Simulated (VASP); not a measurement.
# SiO2 (P4_2/mnm) in VASP: notebook

The runs below take SiO2 through single point, relaxation of cell and atoms, with r2SCAN.

All numbers are computed with VASP 6.6.1; they aren't measurements. Logs are shortened: lines on timing, memory, paths and dates and some standing lists are left out, and cuts for length are marked.

## Step 1: The cell of the first run

It takes space group P4_2/mnm (No. 136, tetragonal). The conventional cell has a = 4.185 Å, b = 4.185 Å, c = 2.668 Å, α = 90.00°, β = 90.00°, γ = 90.00°. Si (site symmetry mmm) has 6 O at 1.76 to 1.81 Å within 2.3 Å. O (site symmetry m2m) has 3 Si at 1.76 to 1.81 Å and 1 O at 2.30 Å within 2.3 Å.

## Step 2: Single point, r2SCAN

File POSCAR:

```
SiO2
1.0
    4.1847652134      0.0000000000      0.0000000000
    0.0000000000      4.1847652134      0.0000000000
    0.0000000000      0.0000000000      2.6684166556
Si O
2 4
Direct
    0.0000000000      0.0000000000      0.0000000000
    0.5000000000      0.5000000000      0.5000000000
    0.3061025507      0.3061025507      0.0000000000
    0.1938974493      0.8061025507      0.5000000000
    0.6938974493      0.6938974493      0.0000000000
    0.8061025507      0.1938974493      0.5000000000
```

File INCAR.step1:

```
SYSTEM = SiO2
ALGO     = Normal         ! electronic algorithm
EDIFF    = 1E-4           ! SCF threshold, eV
ENCUT    = 520            ! plane-wave cutoff, eV
GGA      = PE             ! functional
ISMEAR   = 0              ! smearing method
LASPH    = .True.         ! aspherical terms in the spheres
LCHARG   = .False.        ! write CHGCAR
LREAL    = .False.        ! projectors in reciprocal space
LWAVE    = .True.         ! write WAVECAR
NBANDS   = 25             ! bands
NELM     = 80             ! most SCF steps
PREC     = Accurate       ! precision mode
SIGMA    = 0.02           ! smearing width, eV
```

File INCAR.step2:

```
SYSTEM = SiO2
ALGO     = Normal         ! electronic algorithm
EDIFF    = 1E-7           ! SCF threshold, eV
ENCUT    = 520            ! plane-wave cutoff, eV
ISIF     = 2              ! what is computed and relaxed
ISMEAR   = 0              ! smearing method
ISTART   = 1            
LASPH    = .True.         ! aspherical terms in the spheres
LCHARG   = .True.         ! write CHGCAR
LELF     = .True.         ! ELF
LMIXTAU  = .True.       
LREAL    = .False.        ! projectors in reciprocal space
LVHAR    = .True.       
LWAVE    = .False.        ! write WAVECAR
METAGGA  = R2SCAN         ! meta-GGA
NBANDS   = 25             ! bands
NELM     = 80             ! most SCF steps
PREC     = Accurate       ! precision mode
SIGMA    = 0.02           ! smearing width, eV
```

File KPOINTS:

```
k-points
0
Gamma
  6 6 8
  0 0 0
```

Potentials or basis: VASP PAW PBE potentials, release 64 (Si, O).

The run is started by

```sh
$ cat potpaw_PBE.64/Si/POTCAR potpaw_PBE.64/O/POTCAR > POTCAR
$ cp INCAR.step1 INCAR
$ mpirun -np 1 vasp_std > vasp.out
$ cp INCAR.step2 INCAR
$ mpirun -np 1 vasp_std > vasp.out
```

OUTCAR:

```text
SYSTEM = SiO2
   EDIFF = 1E-7
   ENCUT = 520
   ISIF = 2
   ISMEAR = 0
   ISTART = 1
   LASPH = .True.
   LREAL = .False.
   METAGGA = R2SCAN
   NELM = 80
   PREC = Accurate

 ion  position               nearest neighbor table
   1  0.000  0.000  0.000-   4 1.76   6 1.76   4 1.76   6 1.76   5 1.81   3 1.81
   2  0.500  0.500  0.500-   3 1.76   5 1.76   3 1.76   5 1.76   4 1.81   6 1.81
   3  0.306  0.306  0.000-   2 1.76   2 1.76   1 1.81
   4  0.194  0.806  0.500-   1 1.76   1 1.76   2 1.81
   5  0.694  0.694  0.000-   2 1.76   2 1.76   1 1.81
   6  0.806  0.194  0.500-   1 1.76   1 1.76   2 1.81

  LATTYP: Found a simple tetragonal cell.
 ALAT       =     4.1847652134
 C/A-ratio  =     0.6376502670

  Lattice vectors:

 A1 = (   4.1847652134,   0.0000000000,   0.0000000000)
 A2 = (   0.0000000000,   4.1847652134,   0.0000000000)
 A3 = (   0.0000000000,   0.0000000000,   2.6684166556)

Analysis of symmetry for initial positions (statically):
=====================================================================
 Subroutine PRICEL returns:
 Original cell was already a primitive cell.

 Routine SETGRP: Setting up the symmetry group for a
 simple tetragonal supercell.

 Subroutine GETGRP returns: Found 16 space group operations
 (whereof  8 operations were pure point group operations)
 out of a pool of 16 trial point group operations.

The static configuration has the point symmetry D_2h.
 The point group associated with its full space group is D_4h.

Analysis of symmetry for dynamics (positions and initial velocities):
=====================================================================
 Subroutine PRICEL returns:
 Original cell was already a primitive cell.

 Routine SETGRP: Setting up the symmetry group for a
 simple tetragonal supercell.

 Subroutine GETGRP returns: Found 16 space group operations
 (whereof  8 operations were pure point group operations)
 out of a pool of 16 trial point group operations.

The dynamic configuration has the point symmetry D_2h.
 The point group associated with its full space group is D_4h.

 Subroutine INISYM returns: Found 16 space group operations
 (whereof  8 operations are pure point group operations),
 and found     1 'primitive' translations

----------------------------------------------------------------------------------------

                                     Primitive cell

  volume of cell :      46.7300

[... 100 lines left out ...]
   IBRION =     -1    ionic relax: 0-MD 1-quasi-New 2-CG
   NFREE  =      0    steps in history (QN), initial steepest desc. (CG)
   ISIF   =      2    stress and relaxation
   ISYM   =      2    0-nonsym 1-usesym 2-fastsym
   POTIM  = 0.5000    time-step for ionic-motion
   TEBEG  =    0.0;   TEEND  =   0.0 temperature during run
   PSTRESS=    0.0 pullay stress
   NELECT =      32.0000    total number of electrons
   NUPDOWN=      -1.0000    fix difference up-down
   EMIN   =  10.00;   EMAX   =-10.00  energy-range for DOS
   EFERMI =   0.00;   METHOD = LEGACY
   ISMEAR =     0;   SIGMA  =   0.02  broadening in eV -4-tet -1-fermi 0-gaus
   EFERMI_NEDOS =   21; number of points for ismear=-14 and -15
   IALGO  =     38    algorithm
   IMIX   =      4    mixing-type and parameters
     AMIX     =   0.40;   BMIX     =  1.00
     AMIX_MAG =   1.60;   BMIX_MAG =  1.00
  volume/ion in A,a.u.               =       7.79        52.56
  Fermi-wavevector in a.u.,A,eV,Ry     =   1.442977  2.726832 28.329832  2.082184
  Thomas-Fermi vector in A             =   2.561437
   LORBIT       =      0    0 simple, 1 ext, 2 COOP (PROOUT), +10 PAW based schemes
   METAGGA = R2SCAN    functional components
   LHFCALC =     F    Hartree Fock is set to
   AEXX    =    0.0000 exact exchange contribution
   IVDW    =     0    specifies the selected vdW correction
   LEPSILON=     F    determine dielectric tensor
   LRPA    =     F    only Hartree local field effects (RPA)
 non-spin polarized calculation
 Gauss-broadening in eV      SIGMA  =   0.02
  energy-cutoff  :      520.00
  volume of cell :       46.73
 maximum number of plane-waves:      1282
 NGX is ok and might be reduce to    32

 number of electron      31.9999977 magnetization

 Free energy of the ion-electron system (eV)
  ---------------------------------------------------
  ext. energy  EPLUGINS =         0.00000000
  ---------------------------------------------------
  free energy    TOTEN  =       -58.78551878 eV

  energy without entropy =      -58.78551878  energy(sigma->0) =      -58.78551878

 E-fermi :   8.0047     XC(G=0): -12.8685

 val. band max:        7.7930612344   @ k =   0.0000   0.0000   0.0000
 cond. band min:      14.3090473083   @ k =   0.0000   0.0000   0.0000
 fundamental gap:      6.5159860739
 Fermi energy:         8.0046769546

 k-point     1 :       0.0000    0.0000    0.0000
  band No.  band energies     occupation
      1     -15.7425      2.00000
      2     -12.1573      2.00000
      3     -12.1573      2.00000
      4     -11.8981      2.00000
      5      -3.2402      2.00000
      6       1.2850      2.00000
[... 661 lines left out ...]
     24      21.8354      0.00000
     25      22.6289      0.00000

 [... further k-points ...]

------------------------ aborting loop because EDIFF is reached ----------------------------------------

  FORCE on cell =-STRESS in cart. coord.  units (eV):
  Direction    XX          YY          ZZ          XY          YZ          ZX
  --------------------------------------------------------------------------------------
  -------------------------------------------------------------------------------------
  Total        0.0634716      0.0634716      0.3412797      0.0000000      0.0000000      0.0000000
  in kB        2.1761752      2.1761752     11.7010592      0.0000000      0.0000000      0.0000000
  external PRESSURE =       5.3511366 kB  Pullay stress =       0.0000000 kB

 VOLUME and BASIS-vectors are now :
 -----------------------------------------------------------------------------
  energy-cutoff  :      520.00
  volume of cell :       46.73
      direct lattice vectors                 reciprocal lattice vectors
     4.184765213  0.000000000  0.000000000     0.238962032  0.000000000  0.000000000
     0.000000000  4.184765213  0.000000000     0.000000000  0.238962032  0.000000000
     0.000000000  0.000000000  2.668416656     0.000000000  0.000000000  0.374754069

 POSITION                                       TOTAL-FORCE (eV/Angst)
 -----------------------------------------------------------------------------------
      0.00000      0.00000      0.00000         0.000000      0.000000     -0.000000
      2.09238      2.09238      1.33421         0.000000      0.000000     -0.000000
      1.28097      1.28097      0.00000        -0.016933     -0.016933     -0.000000
      0.81142      3.37335      1.33421         0.016933     -0.016933     -0.000000
      2.90380      2.90380      0.00000         0.016933      0.016933      0.000000
      3.37335      0.81142      1.33421        -0.016933      0.016933      0.000000
 -----------------------------------------------------------------------------------
    total drift:                                0.000000     -0.000000     -0.000000

  FREE ENERGIE OF THE ION-ELECTRON SYSTEM (eV)
  ---------------------------------------------------
  free  energy   TOTEN  =       -58.7855187791 eV

  energy  without entropy=      -58.7855187791  energy(sigma->0) =      -58.78551878
```

OUTCAR.step1:

```text
SYSTEM = SiO2
   EDIFF = 1E-4
   ENCUT = 520
   GGA = PE
   ISMEAR = 0
   LASPH = .True.
   LREAL = .False.
   NELM = 80
[... 910 lines left out ...]
      0.81142      3.37335      1.33421         0.072903     -0.072903      0.000000
      2.90380      2.90380      0.00000         0.072903      0.072903      0.000000
      3.37335      0.81142      1.33421        -0.072903      0.072903      0.000000
 -----------------------------------------------------------------------------------
    total drift:                                0.000000     -0.000000     -0.000000

  FREE ENERGIE OF THE ION-ELECTRON SYSTEM (eV)
  ---------------------------------------------------
  free  energy   TOTEN  =       -46.2687473419 eV

  energy  without entropy=      -46.2687473419  energy(sigma->0) =      -46.26874734
```

OSZICAR.step1:

```text
N       E                     dE             d eps       ncg     rms          rms(c)
DAV:   1     0.133854146289E+03    0.13385E+03   -0.17604E+04  2524   0.123E+03
DAV:   2    -0.442129613827E+02   -0.17807E+03   -0.17121E+03  3140   0.278E+02
DAV:   3    -0.508633129578E+02   -0.66504E+01   -0.66230E+01  3326   0.516E+01
DAV:   4    -0.509059421040E+02   -0.42629E-01   -0.42617E-01  2916   0.474E+00
DAV:   5    -0.509062940899E+02   -0.35199E-03   -0.35191E-03  3355   0.409E-01    0.176E+01
DAV:   6    -0.462073041492E+02    0.46990E+01   -0.13196E+01  3131   0.244E+01    0.805E+00
DAV:   7    -0.462477607588E+02   -0.40457E-01   -0.76588E-01  3163   0.510E+00    0.294E+00
DAV:   8    -0.462619576211E+02   -0.14197E-01   -0.25648E-02  3094   0.139E+00    0.109E+00
DAV:   9    -0.462685594331E+02   -0.66018E-02   -0.95668E-03  3160   0.829E-01    0.264E-01
DAV:  10    -0.462687650339E+02   -0.20560E-03   -0.44713E-04  3088   0.152E-01    0.428E-02
DAV:  11    -0.462687473419E+02    0.17692E-04   -0.73577E-05  1963   0.639E-02
   1 F= -.46268747E+02 E0= -.46268747E+02  d E =-.912332E-27
```

Run time: 3.4 min. Hardware: 1 thread of AMD EPYC 7R43 (Zen 3), shared host; peak memory 0.15 GiB.

Results:

| Property | Result |
| --- | --- |
| Free energy | -58.7855 eV |
| Pressure | 0.5 GPa |
| Largest force | 0.024 eV/Å |
| Band gap on the k mesh | 6.52 eV |

Forces on the atoms (eV/Å):
```
Si   0.000  0.000  0.000
Si   0.000  0.000  0.000
O   -0.017 -0.017  0.000
O    0.017 -0.017  0.000
O    0.017  0.017  0.000
O   -0.017  0.017  0.000
```

Caveat: the PAW data sets were made with another functional, which shifts forces and pressure a little.

## Step 3: Relaxation of cell and atoms, r2SCAN

File POSCAR:

```
SiO2
1.0
    4.1865000000      0.0000000000      0.0000000000
    0.0000000000      4.1865000000      0.0000000000
    0.0000000000      0.0000000000      2.6684000000
Si O
2 4
Direct
    0.0000000000      0.0000000000      0.0000000000
    0.5000000000      0.5000000000      0.5000000000
    0.3059000000      0.3059000000      0.0000000000
    0.1941000000      0.8059000000      0.5000000000
    0.6941000000      0.6941000000      0.0000000000
    0.8059000000      0.1941000000      0.5000000000
```

File INCAR.step1:

```
SYSTEM = SiO2
  PREC = Accurate
  ENCUT = 600
  ISMEAR = 0
  SIGMA = 0.02
  LREAL = .False.
  LASPH = .True.
  NELM = 60
  GGA = PE
  ALGO = Normal
  EDIFF = 1E-4
  LWAVE = .True.
  LCHARG = .False.
```

File INCAR.step2:

```
SYSTEM = SiO2
  PREC = Accurate
  ENCUT = 600
  EDIFF = 1E-6
  ISMEAR = 0
  SIGMA = 0.02
  LREAL = .False.
  LASPH = .True.
  NELM = 60
  ALGO = Normal
  ISIF = 3
  LWAVE = .False.
  LCHARG = .False.
  METAGGA = R2SCAN
  LMIXTAU = .True.
  IBRION = 2
  NSW = 100
  EDIFFG = -0.002
  ISTART = 1
```

File KPOINTS:

```
regular mesh
0
Gamma
  6 6 8
  0 0 0
```

Potentials or basis: VASP PAW PBE potentials, release 64 (Si, O).

The run is started by

```sh
$ cat potpaw_PBE.64/Si/POTCAR potpaw_PBE.64/O/POTCAR > POTCAR
$ cp INCAR.step1 INCAR
$ mpirun -np 1 vasp_std > vasp.out
$ cp INCAR.step2 INCAR
$ mpirun -np 1 vasp_std > vasp.out
```

OUTCAR:

```text
SYSTEM = SiO2
   PREC = Accurate
   ENCUT = 600
   EDIFF = 1E-6
   ISMEAR = 0
   LREAL = .False.
   LASPH = .True.
   NELM = 60
   ISIF = 3
   METAGGA = R2SCAN
   IBRION = 2
   NSW = 100
   EDIFFG = -0.002
   ISTART = 1

 ion  position               nearest neighbor table
   1  0.000  0.000  0.000-   4 1.76   6 1.76   4 1.76   6 1.76   5 1.81   3 1.81
   2  0.500  0.500  0.500-   3 1.76   5 1.76   3 1.76   5 1.76   4 1.81   6 1.81
   3  0.306  0.306  0.000-   2 1.76   2 1.76   1 1.81
   4  0.194  0.806  0.500-   1 1.76   1 1.76   2 1.81
   5  0.694  0.694  0.000-   2 1.76   2 1.76   1 1.81
   6  0.806  0.194  0.500-   1 1.76   1 1.76   2 1.81

  LATTYP: Found a simple tetragonal cell.
 ALAT       =     4.1865000000
 C/A-ratio  =     0.6373820614
[... 477 lines left out ...]
  ext. energy  EPLUGINS =         0.00000000
  ---------------------------------------------------
  free energy    TOTEN  =       -58.80386150 eV

  energy without entropy =      -58.80386150  energy(sigma->0) =      -58.80386150

 E-fermi :   7.9999     XC(G=0): -12.8723

 val. band max:        7.8022814045   @ k =   0.0000   0.0000   0.0000
 cond. band min:      14.3102049629   @ k =   0.0000   0.0000   0.0000
 fundamental gap:      6.5079235584
 Fermi energy:         7.9998946602

 k-point     1 :       0.0000    0.0000    0.0000
  band No.  band energies     occupation
      1     -15.7355      2.00000
      2     -12.1489      2.00000
      3     -12.1489      2.00000
      4     -11.8731      2.00000
      5      -3.2485      2.00000
      6       1.2953      2.00000
[... 541 lines left out ...]
     19      19.4228      0.00000
     20      19.4228      0.00000

 [... further k-points ...]

------------------------ aborting loop because EDIFF is reached ----------------------------------------

  FORCE on cell =-STRESS in cart. coord.  units (eV):
  Direction    XX          YY          ZZ          XY          YZ          ZX
  --------------------------------------------------------------------------------------
  -------------------------------------------------------------------------------------
  Total        0.0046451      0.0046451      0.0092695     -0.0000000      0.0000000      0.0000000
  in kB        0.1593302      0.1593302      0.3179490     -0.0000000      0.0000000      0.0000000
  external PRESSURE =       0.2122031 kB  Pullay stress =       0.0000000 kB
[... 21 lines left out ...]
  FREE ENERGIE OF THE ION-ELECTRON SYSTEM (eV)
  ---------------------------------------------------
  free  energy   TOTEN  =       -58.8038615034 eV

  energy  without entropy=      -58.8038615034  energy(sigma->0) =      -58.80386150

 reached required accuracy - stopping structural energy minimisation
```

OUTCAR.step1:

```text
SYSTEM = SiO2
   PREC = Accurate
   ENCUT = 600
   ISMEAR = 0
   LREAL = .False.
   LASPH = .True.
   NELM = 60
[... 791 lines left out ...]
      0.81260      3.37390      1.33420         0.039191     -0.039191     -0.000000
      2.90585      2.90585      0.00000         0.039191      0.039191      0.000000
      3.37390      0.81260      1.33420        -0.039191      0.039191      0.000000
 -----------------------------------------------------------------------------------
    total drift:                                0.000000      0.000000     -0.000000

  FREE ENERGIE OF THE ION-ELECTRON SYSTEM (eV)
  ---------------------------------------------------
  free  energy   TOTEN  =       -46.2862761513 eV

  energy  without entropy=      -46.2862761513  energy(sigma->0) =      -46.28627615
```

OSZICAR.step1:

```text
N       E                     dE             d eps       ncg     rms          rms(c)
DAV:   1     0.185016673659E+03    0.18502E+03   -0.19977E+04  2016   0.174E+03
DAV:   2    -0.431734427244E+02   -0.22819E+03   -0.21955E+03  2704   0.346E+02
DAV:   3    -0.508485208441E+02   -0.76751E+01   -0.76536E+01  2400   0.676E+01
DAV:   4    -0.509113613017E+02   -0.62840E-01   -0.62749E-01  2376   0.683E+00
DAV:   5    -0.509120668367E+02   -0.70554E-03   -0.70540E-03  2320   0.710E-01    0.175E+01
DAV:   6    -0.462447585510E+02    0.46673E+01   -0.18420E+01  2264   0.306E+01    0.792E+00
DAV:   7    -0.462655846037E+02   -0.20826E-01   -0.55658E-01  2360   0.523E+00    0.297E+00
DAV:   8    -0.462797027905E+02   -0.14118E-01   -0.19799E-02  2276   0.144E+00    0.109E+00
DAV:   9    -0.462860859779E+02   -0.63832E-02   -0.82958E-03  2324   0.980E-01    0.270E-01
DAV:  10    -0.462863067689E+02   -0.22079E-03   -0.60751E-04  2364   0.211E-01    0.420E-02
DAV:  11    -0.462862761513E+02    0.30618E-04   -0.12945E-04  1324   0.900E-02
   1 F= -.46286276E+02 E0= -.46286276E+02  d E =-.443087E-46
```

Wall time 20 min (1 thread of AMD EPYC 7R43 (Zen 3), shared host); peak memory 0.17 GiB.

Results:

| Quantity | Value |
| --- | --- |
| Free energy | -58.8039 eV |
| Relaxed volume | 7.79 Å³/atom |
| Relaxed cell | a = 4.181 Å, b = 4.181 Å, c = 2.672 Å, α = 90.00°, β = 90.00°, γ = 90.00° |
| Space group after relaxing (to 0.1 Å) | P4_2/mnm (No. 136) |
| Energy gained by relaxing | 0.1 meV/atom |
| Ionic steps | 8 |
| Pressure after relaxing | 0.0 GPa |
| Band gap on the k mesh | 6.51 eV |

The path:
```
step  energy change (eV)  largest force (eV/Å)  pressure (GPa)  volume (Å³)
   1              0.0000                0.0257           -0.28        46.77
   2             -0.0002                0.0498            0.36        46.68
   3             -0.0003                0.0214            0.13        46.71
   4             -0.0004                0.0007           -0.18        46.74
   5             -0.0004                0.0049           -0.08        46.73
   6             -0.0004                0.0071           -0.08        46.73
   7             -0.0004                0.0015            0.02        46.71
   8             -0.0004                0.0009            0.02        46.71
```

Final structure:
```
CELL_PARAMETERS angstrom
4.18109 0.00000 0.00000
0.00000 4.18109 0.00000
0.00000 0.00000 2.67196
ATOMIC_POSITIONS crystal
Si 0.00000 0.00000 0.00000
Si 0.50000 0.50000 0.50000
O 0.30589 0.30589 0.00000
O 0.19411 0.80589 0.50000
O 0.69411 0.69411 0.00000
O 0.80589 0.19411 0.50000
```

Caveat: the PAW data sets were made with another functional, which shifts forces and pressure a little. r2SCAN opens gaps a little over a GGA but as a rule still falls short of measured ones.
